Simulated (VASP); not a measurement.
Input of a VASP 6.6.1 run:

File POSCAR:

```
MnO
1.0
    3.3717000000      0.0000000000      0.0000000000
   -1.6858500000      2.9199778500      0.0000000000
    0.0000000000      0.0000000000      5.3855000000
Mn O
2 2
Direct
    0.3333333300      0.6666666700      0.0109600000
    0.6666666700      0.3333333300      0.5109600000
    0.3333333300      0.6666666700      0.3754700000
    0.6666666700      0.3333333300      0.8754700000
```

Contents of INCAR.step1:

```
  ALGO = Normal
  EDIFF = 1E-4
  ENCUT = 520
  GGA = PE
  ISMEAR = -1
  LASPH = True
  LCHARG = False
  LREAL = False
  LWAVE = True
  NBANDS = 27
  NELM = 80
  PREC = Accurate
  SIGMA = 0.05
```

Contents of INCAR.step2:

```
  ALGO = Normal
  EDIFF = 1E-6
  ENCUT = 520
  ISIF = 2
  ISMEAR = -1
  ISTART = 1
  LASPH = True
  LCHARG = False
  LMIXTAU = True
  LREAL = False
  LWAVE = False
  METAGGA = R2SCAN
  NBANDS = 27
  NELM = 80
  PREC = Accurate
  SIGMA = 0.05
```

The input KPOINTS:

```
k-points
0
Gamma
  9 9 5
```

Potentials or basis: VASP PAW PBE potentials, release 64 (Mn_pv, O).

Run with:

```console
$ cat potpaw_PBE.64/Mn_pv/POTCAR potpaw_PBE.64/O/POTCAR > POTCAR
$ cp INCAR.step1 INCAR
$ mpirun -np 1 vasp_std > vasp.out
$ cp INCAR.step2 INCAR
$ mpirun -np 1 vasp_std > vasp.out
```

Estimate the largest force.

0.496 eV/Å.

Predict the pressure.

-31.1 GPa.

Estimate the band gap on the k mesh.

zero (bands 19 and 20 overlap by 0.60 eV).

Forces on the atoms (eV/Å):
```
Mn   0.000  0.000 -0.496
Mn   0.000  0.000 -0.496
O    0.000  0.000  0.496
O    0.000  0.000  0.496
```

Caveat: the stress differs along the axes, from -34 to -25 GPa; the PAW data sets were made with another functional, which shifts forces and pressure a little; the run has no spin polarisation; semilocal functionals often make such compounds metallic where correlation or magnetic order opens a gap, which also shifts bond lengths. Spin polarisation is off, so any magnetic state and its effect on volume and gap are missing.

Run time: the r2SCAN single point behind this (4 atoms in its input) took 89 s of wall time on one MPI rank of Intel Xeon 6975P-C (Granite Rapids). The host was shared with other jobs.
